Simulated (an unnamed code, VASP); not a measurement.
# BiBrO in VASP and in the unnamed code

File INCAR:

```
SYSTEM = BiBrO
PREC = Accurate
ENCUT = 520
EDIFF = 1E-6
ISMEAR = 0
SIGMA = 0.05
LREAL = .False.
LASPH = .True.
NELM = 60
ALGO = Normal
ISIF = 2
LWAVE = .False.
LCHARG = .False.
GGA = CA
NBANDS = 37
```

File KPOINTS:

```
regular mesh
0
Gamma
  8 8 4
  0 0 0
```

POSCAR

```
BiBrO
1.0
    4.0767000000      0.0000000000      0.0000000000
    0.0000000000      4.0767000000      0.0000000000
    0.0000000000      0.0000000000      7.8867516861
Bi Br O
2 2 2
Direct
    0.0000000000      0.5000000000      0.1575579020
    0.5000000000      0.0000000000      0.8424420980
    0.0000000000      0.5000000000      0.6517216503
    0.5000000000      0.0000000000      0.3482783497
    0.0000000000      0.0000000000      0.0000000000
    0.5000000000      0.5000000000      0.0000000000
```

Input for the unnamed code:

```yaml
crystal:
  lattice:
    - [4.0767, 0.0, 0.0]
    - [0.0, 4.0767, 0.0]
    - [0.0, 0.0, 7.8867516861]
  atoms:
    - { symbol: Bi, position: [0.0, 0.5, 0.157557902] }
    - { symbol: Bi, position: [0.5, 0.0, 0.842442098] }
    - { symbol: Br, position: [0.0, 0.5, 0.6517216503] }
    - { symbol: Br, position: [0.5, 0.0, 0.3482783497] }
    - { symbol: O, position: [0.0, 0.0, 0.0] }
    - { symbol: O, position: [0.5, 0.5, 0.0] }
basis:
  ecutwfc: 520.0
kpoints:
  mp_grid: { grid: [8, 8, 4] }
hamiltonian:
  xc: lda
  pseudopotentials: { kind: paw }
scf:
  occupations: { method: gaussian, width: 0.05 }
output:
  forces: true
  stress: true
  eigenvalues: true
```

Alike in both runs: task single point; functional LDA; k mesh 8 × 8 × 4; occupations gaussian, width 0.05 eV; no spin polarisation.

```csv
,VASP,unnamed code
version,VASP 6.6.1,unnamed code
potentials or method,"VASP PAW LDA potentials, release 64 (Bi_d, Br, O)","scalar-relativistic, plane waves, PAW"
plane-wave cutoff (eV),520,520
valence electrons in the cell,56,56
```

|  | VASP | unnamed code | unnamed code less VASP |
| --- | --- | --- | --- |
| gap on the k mesh at the Fermi level (eV) | 1.79 | 1.80 | +0.004 |
| least direct gap on the mesh (eV) | 1.91 | 1.92 | +0.004 |
| pressure (GPa) | -8.1 | -8.3 | -0.18 |
| traceless stress, the component that is largest in VASP (GPa) | 2.73 | 2.77 | +0.041 |
| rms of the force components (eV/Å) | 0.250 | 0.270 | +0.0197 |

LDA's correlation is that of Perdew and Zunger in VASP and of Perdew and Wang (1992) in the unnamed code. Atom by atom the forces differ by 0.020 eV/Å (rms over components).

Neither program's run includes spin-orbit coupling.

How long it took:

- unnamed code: 17 s of wall time on 2 threads of an Arm Neoverse N1, started by `dft run input.yaml --threads 2 --pin off --max-ram 4096MiB --backend cpu --events-out ev --progress --plain --runs-dir out`.

Each time is that of a single run on a host shared with other jobs, which can slow it. A time includes anything else that the run computed. The unnamed code was a development build. These times show the scale of the cost.
